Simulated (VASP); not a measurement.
Write the native input for VASP 6.6.1 that does the following.

| Quantity | Value |
| --- | --- |
| Task | single point |
| Functional | r2SCAN |
| Dispersion | D3(BJ) |
| Potentials or basis | VASP PAW PBE potentials, release 64 (Ba_sv, Ti_sv, O) |
| Cutoff | 520 eV |
| k mesh | 6 × 6 × 6 |
| Occupations | fermi-dirac, width 0.05 eV |
| Spin | no spin polarisation |
| Dipole correction | no |
| Further INCAR settings | ALGO = Normal; EDIFF = 1e-07; NBANDS = 51 |

Crystal: BaTiO3.

```
Ba Ti O
1.0
     2.82750   -4.89908    0.00114
     5.67219    0.00992   -0.00512
     2.82903   -1.63322    4.61923
Ba Ti O
2 2 6
Direct
  0.00529 0.99291 0.99661
  0.50531 0.49292 0.49661
  0.76165 0.72428 0.75276
  0.26163 0.22428 0.25276
  0.99521 0.51451 0.98673
  0.49518 0.01450 0.48676
  0.50334 0.51445 0.98685
  0.00331 0.01447 0.48684
  0.49519 0.01448 0.99510
  0.99518 0.51449 0.49508
```

These files were run (other wordings do the same):

POSCAR

```
BaTiO3
1.0
    2.8274997509     -4.8990817774      0.0011370697
    5.6721868229      0.0099231045     -0.0051217047
    2.8290307922     -1.6332195042      4.6192274188
Ba Ti O
2 2 6
Direct
    1.0052943496      0.9929140051      0.9966146704
    0.5053066798      0.4929208221      0.4966095767
    0.7616544520      0.7242795056      0.7527559542
    0.2616338644      0.2242759004      0.2527588465
   -0.0047891294      0.5145126459      0.9867301191
    0.4951829567      0.0144966893      0.4867579430
    0.5033363254      0.5144526189     -0.0131522843
    1.0033077167      0.0144740937      0.4868430978
    0.4951880160      1.0144814922     -0.0049028507
    0.9951847688      0.5144922268      0.4950849173
```

INCAR.step1

```
PREC = Accurate
ENCUT = 520
ISMEAR = -1
SIGMA = 0.05
LREAL = F
LASPH = T
NELM = 100
NBANDS = 51
GGA = PE
ALGO = Normal
EDIFF = 1E-4
LWAVE = T
LCHARG = F
KPAR = 4
```

INCAR.step2

```
PREC = Accurate
ENCUT = 520
EDIFF = 1E-7
ISMEAR = -1
SIGMA = 0.05
LREAL = F
LASPH = T
NELM = 100
ALGO = Normal
ISIF = 2
LWAVE = F
LCHARG = F
METAGGA = R2SCAN
LMIXTAU = T
IVDW = 12
VDW_S6 = 1.0
VDW_S8 = 0.78981345
VDW_A1 = 0.49484001
VDW_A2 = 5.73083694
NBANDS = 51
ISTART = 1
KPAR = 4
```

KPOINTS

```
regular mesh
0
Gamma
  6 6 6
```

Potentials or basis: VASP PAW PBE potentials, release 64 (Ba_sv, Ti_sv, O).

The run is started by

```sh
$ cat potpaw_PBE.64/Ba_sv/POTCAR potpaw_PBE.64/Ti_sv/POTCAR potpaw_PBE.64/O/POTCAR > POTCAR
$ cp INCAR.step1 INCAR
$ mpirun -np 4 vasp_std > vasp.out
$ cp INCAR.step2 INCAR
$ mpirun -np 4 vasp_std > vasp.out
```

Results of the run:

```json
{"Pressure": "2.0 GPa", "Largest force": "0.157 eV/Å", "Band gap on the k mesh": "2.75 eV", "Dispersion energy per atom": "-0.127 eV"}
```

Caveat: the PAW data sets were made with another functional, which shifts forces and pressure a little; spin-orbit coupling is left out, which moves the levels of the heavy elements.

Run time: 23 min on 4 MPI ranks on Oxide Virtual Turin-like Processor, with other jobs on the host, peak memory 0.69 GiB a rank.
